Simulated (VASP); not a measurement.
Wanted: the native input for a VASP 6.6.1 run.

```yaml
Task: single point
Functional: PBE
Potentials_or_basis: VASP PAW PBE potentials, release 64 (Nb_sv, W_sv, S)
Cutoff: 500 eV
k_mesh: 3 × 3 × 3
Occupations: gaussian, width 0.15 eV
Spin: no spin polarisation
Dipole_correction: no
Further_INCAR_settings: ALGO = Normal; EDIFF = 1e-06; NBANDS = 34
```

The structure of NbWS4 lies in POSCAR:

```
NbWS4
1.0
    5.2984893264      0.0000000000      0.0000000000
   -2.6492446632      4.5886263583      0.0000000000
    0.0000000000      0.0000000000      4.1286154868
Nb W S
1 1 4
Direct
    0.6666666667      0.3333333333      0.0000000000
    0.0000000000      0.0000000000      0.0000000000
    0.3333333333      0.6666666667      0.0000000000
    0.6877402314      0.8438701157      0.5000000000
    0.1561298843      0.8438701157      0.5000000000
    0.1561298843      0.3122597686      0.5000000000
```

The cell was generated, and may not be a known phase.

The input as run:

INCAR

```
SYSTEM = NbWS4
PREC     = Accurate       ! precision mode
ENCUT    = 500            ! plane-wave cutoff, eV
EDIFF    = 1E-6           ! SCF threshold, eV
ISMEAR   = 0              ! smearing method
SIGMA    = 0.15           ! smearing width, eV
LREAL    = .False.        ! projectors in reciprocal space
LASPH    = .True.         ! aspherical terms in the spheres
NELM     = 120            ! most SCF steps
ALGO     = Normal         ! electronic algorithm
ISIF     = 2              ! what is computed and relaxed
LWAVE    = .False.        ! write WAVECAR
LCHARG   = .False.        ! write CHGCAR
GGA      = PE             ! functional
NBANDS   = 34             ! bands
GGA_COMPAT= .False.
```

KPOINTS

```
regular mesh
0
Gamma
  3 3 3
  0 0 0
```

Potentials or basis: VASP PAW PBE potentials, release 64 (Nb_sv, W_sv, S).

The run is started by

```bash
$ cat potpaw_PBE.64/Nb_sv/POTCAR potpaw_PBE.64/W_sv/POTCAR potpaw_PBE.64/S/POTCAR > POTCAR
$ mpirun -np 1 vasp_std > vasp.out
```

It gave:

| Quantity | Value |
| --- | --- |
| Pressure | -0.1 GPa |
| Largest force | 0.015 eV/Å |
| Band gap on the k mesh | zero (an odd number of electrons rules out a gap without spin polarisation) |

Caveat: the k points lie up to 0.51 Å⁻¹ apart, too coarse for converged energies and pressures of a metal; spin-orbit coupling is left out, which moves the levels of the heavy elements; an odd number of electrons without spin polarisation forces a metal; a magnetic or distorted state may lie lower.

Run time: 31 s on 1 thread of Intel(R) Xeon(R) Processor (Emerald Rapids) (shared host), peak memory 0.21 GiB.
